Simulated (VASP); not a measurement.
# Zr (P6_3/mmc) in VASP: further runs

Runs on Zr. Level: revPBE. Tasks: single point.

Program: VASP 6.6.1. These are calculated values, not measurements. Logs are shortened: lines on timing, memory, paths and dates and some standing lists are left out, and cuts for length are marked.

### Step 1. The cell of the first run

It takes space group P6_3/mmc (No. 194, hexagonal). Conventional cell: a = 3.338 Å, b = 3.338 Å, c = 5.324 Å, α = 90.00°, β = 90.00°, γ = 120.00°. Zr (site symmetry -6m2) has 12 Zr at 3.29 to 3.34 Å within 4.3 Å.

### Step 2. Single point, revPBE, collinear spin (25.69 Å³/atom)

INCAR reads:

```
SYSTEM = Zr
PREC = Accurate
ENCUT = 520
EDIFF = 1E-7
ISMEAR = -1
SIGMA = 0.05
LREAL = .False.
LASPH = .True.
NELM = 150
ALGO = Normal
ISIF = 2
LWAVE = .False.
LCHARG = .False.
ISPIN = 2
MAGMOM = 1 1
LORBIT = 11
LMAXMIX = 4
GGA = RE
NBANDS = 23
```

KPOINTS reads:

```
regular mesh
0
Gamma
  18 18 10
  0 0 0
```

POSCAR reads:

```
Zr
1.0
    3.3380790889      0.0000000000      0.0000000000
   -1.6690395444      2.8908612908      0.0000000000
    0.0000000000      0.0000000000      5.3241183107
Zr
2
Direct
    0.3333333333      0.6666666667      0.2500000000
    0.6666666667      0.3333333333      0.7500000000
```

Potentials or basis: VASP PAW PBE potentials, release 64 (Zr_sv).

The run is started by

```
$ cat potpaw_PBE.64/Zr_sv/POTCAR > POTCAR
$ mpirun -np 1 vasp_std > vasp.out
```

OUTCAR:

```text
SYSTEM = Zr
   PREC = Accurate
   ENCUT = 520
   EDIFF = 1E-7
   ISMEAR = -1
   LREAL = .False.
   LASPH = .True.
   NELM = 150
   ISIF = 2
   ISPIN = 2
   LORBIT = 11
   GGA = RE

 ion  position               nearest neighbor table
   1  0.333  0.667  0.250-   2 3.29   2 3.29   2 3.29   2 3.29   2 3.29   2 3.29
   2  0.667  0.333  0.750-   1 3.29   1 3.29   1 3.29   1 3.29   1 3.29   1 3.29

  LATTYP: Found a hexagonal cell.
 ALAT       =     3.3380790889
 C/A-ratio  =     1.5949646994

  Lattice vectors:

 A1 = (   3.3380790889,   0.0000000000,   0.0000000000)
 A2 = (  -1.6690395444,   2.8908612908,   0.0000000000)
 A3 = (   0.0000000000,   0.0000000000,   5.3241183107)

Analysis of symmetry for initial positions (statically):
=====================================================================
 Subroutine PRICEL returns:
 Original cell was already a primitive cell.

 Routine SETGRP: Setting up the symmetry group for a
 hexagonal supercell.

 Subroutine GETGRP returns: Found 24 space group operations
 (whereof 12 operations were pure point group operations)
 out of a pool of 24 trial point group operations.

The static configuration has the point symmetry D_3d.
 The point group associated with its full space group is D_6h.

Analysis of symmetry for dynamics (positions and initial velocities):
=====================================================================
 Subroutine PRICEL returns:
 Original cell was already a primitive cell.

 Routine SETGRP: Setting up the symmetry group for a
 hexagonal supercell.

 Subroutine GETGRP returns: Found 24 space group operations
 (whereof 12 operations were pure point group operations)
 out of a pool of 24 trial point group operations.

The dynamic configuration has the point symmetry D_3d.
 The point group associated with its full space group is D_6h.

Analysis of structural, dynamic, and magnetic symmetry:
=====================================================================
 Subroutine PRICEL returns:
 Original cell was already a primitive cell.

 Routine SETGRP: Setting up the symmetry group for a
 hexagonal supercell.

 Subroutine GETGRP returns: Found 24 space group operations
 (whereof 12 operations were pure point group operations)
 out of a pool of 24 trial point group operations.

The overall configuration has the point symmetry D_3d.
 The point group associated with its full space group is D_6h.

 Subroutine INISYM returns: Found 24 space group operations
 (whereof 12 operations are pure point group operations),
 and found     1 'primitive' translations

----------------------------------------------------------------------------------------

                                     Primitive cell

  volume of cell :      51.3773

  direct lattice vectors                    reciprocal lattice vectors
     3.338079089  0.000000000  0.000000000     0.299573489  0.172958835  0.000000000
    -1.669039544  2.890861291  0.000000000     0.000000000  0.345917669  0.000000000
     0.000000000  0.000000000  5.324118311     0.000000000  0.000000000  0.187824526

  length of vectors
     3.338079089  3.338079089  5.324118311     0.345917669  0.345917669  0.187824526

  position of ions in fractional coordinates (direct lattice)
     0.333333333  0.666666667  0.250000000
     0.666666667  0.333333333  0.750000000

  ion indices of the primitive-cell ions
   primitive index   ion index
                 1           1
                 2           2

----------------------------------------------------------------------------------------

 KPOINTS: regular mesh

Automatic generation of k-mesh.
 Grid dimensions read from file:
 generate k-points for:   18   18   10

 Generating k-lattice:

  Cartesian coordinates                     Fractional coordinates (reciprocal lattice)
     0.016642972  0.009608824  0.000000000     0.055555556  0.000000000  0.000000000
     0.000000000  0.019217648  0.000000000     0.000000000  0.055555556  0.000000000
     0.000000000  0.000000000  0.018782453     0.000000000  0.000000000  0.100000000

  Length of vectors
     0.019217648  0.019217648  0.018782453

  Shift w.r.t. Gamma in fractional coordinates (k-lattice)
     0.000000000  0.000000000  0.000000000

 Subroutine IBZKPT returns following result:
 ===========================================

 Found    222 irreducible k-points:

 Following reciprocal coordinates:
            Coordinates               Weight
  0.000000  0.000000  0.000000      1.000000
  0.055556  0.000000  0.000000      6.000000
  0.111111  0.000000  0.000000      6.000000
  0.166667  0.000000  0.000000      6.000000
  0.222222  0.000000  0.000000      6.000000
  0.277778  0.000000  0.000000      6.000000
[... 16 lines left out ...]
  0.333333  0.111111  0.000000     12.000000
  0.388889  0.111111  0.000000     12.000000
 [... further k-points ...]
   k-points           NKPTS =    222   k-points in BZ     NKDIM =    222   number of bands    NBANDS=     23
   number of dos      NEDOS =    301   number of ions     NIONS =      2
   total plane-waves  NPLWV =  31360
   dimension x,y,z NGX =    28 NGY =   28 NGZ =   40
   dimension x,y,z NGXF=    56 NGYF=   56 NGZF=   80
   ions per type =               2
   NGX,Y,Z   is equivalent  to a cutoff of  13.94, 13.94, 12.49 a.u.
   NGXF,Y,Z  is equivalent  to a cutoff of  27.89, 27.89, 24.98 a.u.
 SYSTEM =  Zr
   PREC   = accura    normal or accurate (medium, high low for compatibility)
   ISTART =      0    job   : 0-new  1-cont  2-samecut
   ICHARG =      2    charge: 1-file 2-atom 10-const
   ISPIN  =      2    spin polarized calculation?
   LNONCOLLINEAR =      F non collinear calculations
   LSORBIT =      F    spin-orbit coupling
   LASPH  =      T    aspherical Exc in radial PAW
   ENCUT  =  520.0 eV  38.22 Ry    6.18 a.u.   6.21  6.21  9.90*2*pi/ulx,y,z
   NELM   =    150;   NELMIN=  2; NELMDL= -5     # of ELM steps
   EDIFF  = 0.1E-06   stopping-criterion for ELM
   LREAL  =      F    real-space projection
   EDIFFG = 0.1E-05   stopping-criterion for IOM
   NSW    =      0    number of steps for IOM
   IBRION =     -1    ionic relax: 0-MD 1-quasi-New 2-CG
   NFREE  =      0    steps in history (QN), initial steepest desc. (CG)
   ISIF   =      2    stress and relaxation
   ISYM   =      2    0-nonsym 1-usesym 2-fastsym
   POTIM  = 0.5000    time-step for ionic-motion
   TEBEG  =    0.0;   TEEND  =   0.0 temperature during run
   PSTRESS=    0.0 pullay stress
   NELECT =      24.0000    total number of electrons
   NUPDOWN=      -1.0000    fix difference up-down
   EMIN   =  10.00;   EMAX   =-10.00  energy-range for DOS
   EFERMI =   0.00;   METHOD = LEGACY
   ISMEAR =    -1;   SIGMA  =   0.05  broadening in eV -4-tet -1-fermi 0-gaus
   EFERMI_NEDOS =   21; number of points for ismear=-14 and -15
   IALGO  =     38    algorithm
   IMIX   =      4    mixing-type and parameters
     AMIX     =   0.40;   BMIX     =  1.00
     AMIX_MAG =   1.60;   BMIX_MAG =  1.00
  volume/ion in A,a.u.               =      25.69       173.36
  Fermi-wavevector in a.u.,A,eV,Ry     =   1.270247  2.400418 21.953361  1.613527
  Thomas-Fermi vector in A             =   2.403244
   LORBIT       =     11    0 simple, 1 ext, 2 COOP (PROOUT), +10 PAW based schemes
   GGA     = RE    functional components
   LHFCALC =     F    Hartree Fock is set to
   AEXX    =    0.0000 exact exchange contribution
   IVDW    =     0    specifies the selected vdW correction
   LEPSILON=     F    determine dielectric tensor
   LRPA    =     F    only Hartree local field effects (RPA)
 spin polarized calculation
  energy-cutoff  :      520.00
  volume of cell :       51.38
 maximum number of plane-waves:      1412
 NGX is ok and might be reduce to    28

 number of electron      24.0000000 magnetization      -0.0002609

 number of electron      24.0000000 magnetization       0.0001019

 Free energy of the ion-electron system (eV)
  ---------------------------------------------------
  ext. energy  EPLUGINS =         0.00000000
  ---------------------------------------------------
  free energy    TOTEN  =       -16.29845730 eV

  energy without entropy =      -16.28147217  energy(sigma->0) =      -16.28996474

 E-fermi :   8.0070     XC(G=0): -10.5878

 val. band max:        7.9985991686   @ k =   0.1111   0.0556   0.4000
 cond. band min:       8.0084284133   @ k =   0.1667   0.0000   0.2000
 fundamental gap:      0.0098292447
 Fermi energy:         8.0069771883

 spin component 1

 k-point     1 :       0.0000    0.0000    0.0000
  band No.  band energies     occupation
      1     -41.0723      1.00000
      2     -40.9717      1.00000
      3     -19.4323      1.00000
      4     -18.7995      1.00000
      5     -18.7995      1.00000
      6     -18.7091      1.00000
[... 15 lines left out ...]
     22      18.2333      0.00000
     23      19.8307      0.00000
[... 575 lines left out ...]
      1     -40.9837      1.00000
      2     -40.9506      1.00000
      3     -19.2638      1.00000
      4     -19.1482      1.00000
      5     -19.1234      1.00000
      6     -18.9746      1.00000
[... 15 lines left out ...]
     22      16.2577      0.00000
     23      17.3598      0.00000

 [... further k-points ...]

 spin component 2

 k-point     1 :       0.0000    0.0000    0.0000
  band No.  band energies     occupation
      1     -41.0724      1.00000
      2     -40.9717      1.00000
      3     -19.4323      1.00000
      4     -18.7995      1.00000
      5     -18.7995      1.00000
      6     -18.7091      1.00000
[... 15 lines left out ...]
     22      18.2334      0.00000
     23      19.8308      0.00000
[... 575 lines left out ...]
      1     -40.9837      1.00000
      2     -40.9506      1.00000
      3     -19.2638      1.00000
      4     -19.1481      1.00000
      5     -19.1234      1.00000
      6     -18.9746      1.00000
[... 15 lines left out ...]
     22      16.2577      0.00000
     23      17.3598      0.00000

 [... further k-points ...]

------------------------ aborting loop because EDIFF is reached ----------------------------------------

  FORCE on cell =-STRESS in cart. coord.  units (eV):
  Direction    XX          YY          ZZ          XY          YZ          ZX
  --------------------------------------------------------------------------------------
  -------------------------------------------------------------------------------------
  Total       -1.9302761     -1.9302761     -1.9910481     -0.0000000      0.0000000      0.0000000
  in kB      -60.1947250    -60.1947250    -62.0898711     -0.0000000      0.0000000      0.0000000
  external PRESSURE =     -60.8264404 kB  Pullay stress =       0.0000000 kB

 VOLUME and BASIS-vectors are now :
 -----------------------------------------------------------------------------
  energy-cutoff  :      520.00
  volume of cell :       51.38
      direct lattice vectors                 reciprocal lattice vectors
     3.338079089  0.000000000  0.000000000     0.299573489  0.172958835  0.000000000
    -1.669039544  2.890861291  0.000000000     0.000000000  0.345917669  0.000000000
     0.000000000  0.000000000  5.324118311     0.000000000  0.000000000  0.187824526

 POSITION                                       TOTAL-FORCE (eV/Angst)
 -----------------------------------------------------------------------------------
     -0.00000      1.92724      1.33103        -0.000000      0.000000      0.000000
      1.66904      0.96362      3.99309         0.000000     -0.000000      0.000000
 -----------------------------------------------------------------------------------
    total drift:                                0.000000     -0.000000      0.000000

  FREE ENERGIE OF THE ION-ELECTRON SYSTEM (eV)
  ---------------------------------------------------
  free  energy   TOTEN  =       -16.2984573022 eV

  energy  without entropy=      -16.2814721696  energy(sigma->0) =      -16.28996474

 total charge

# of ion       s       p       d       tot
------------------------------------------
    1        2.215   5.959   1.529   9.703
    2        2.215   5.959   1.529   9.703
--------------------------------------------------
tot          4.430  11.918   3.058  19.406

 magnetization (x)

# of ion       s       p       d       tot
------------------------------------------
    1        0.000   0.000   0.000   0.000
    2        0.000   0.000   0.000   0.000
--------------------------------------------------
tot          0.000   0.000   0.000   0.000
```

It used 340 s of CPU time on 1 thread of Intel Xeon 8259CL (shared host).

What came out:

```yaml
Free_energy: -16.2985 eV
Pressure: -6.1 GPa
Band_gap_on_the_k_mesh: zero (filled and empty bands overlap)
Net_moment: 0.00 μB per cell
Valence_electrons_inside_the_program's_atomic_spheres: Zr 9.70
```

Levels at points of the mesh, in eV from the Fermi level:
Spin up:
```
           k point  band 10  band 11  band 12  band 13  band 14  band 15
(0.00, 0.00, 0.00)    -2.78     0.82     0.84     0.84     0.95     1.44
(0.50, 0.00, 0.00)    -2.24    -1.87    -0.39     0.56     0.67     1.29
(0.00, 0.00, 0.50)    -3.88     0.04     0.04     0.76     0.76     0.76
(0.50, 0.00, 0.50)    -2.59    -0.89    -0.89     1.30     1.30     2.02
```
Spin down:
```
           k point  band 10  band 11  band 12  band 13  band 14  band 15
(0.00, 0.00, 0.00)    -2.78     0.82     0.84     0.84     0.95     1.44
(0.50, 0.00, 0.00)    -2.24    -1.87    -0.39     0.56     0.67     1.29
(0.00, 0.00, 0.50)    -3.88     0.04     0.04     0.76     0.76     0.76
(0.50, 0.00, 0.50)    -2.59    -0.89    -0.89     1.30     1.30     2.02
```

Caveat: the cell stands under tension; the PAW data sets were made with another functional, which shifts forces and pressure a little.

(Part 1 of 2 ends here.)
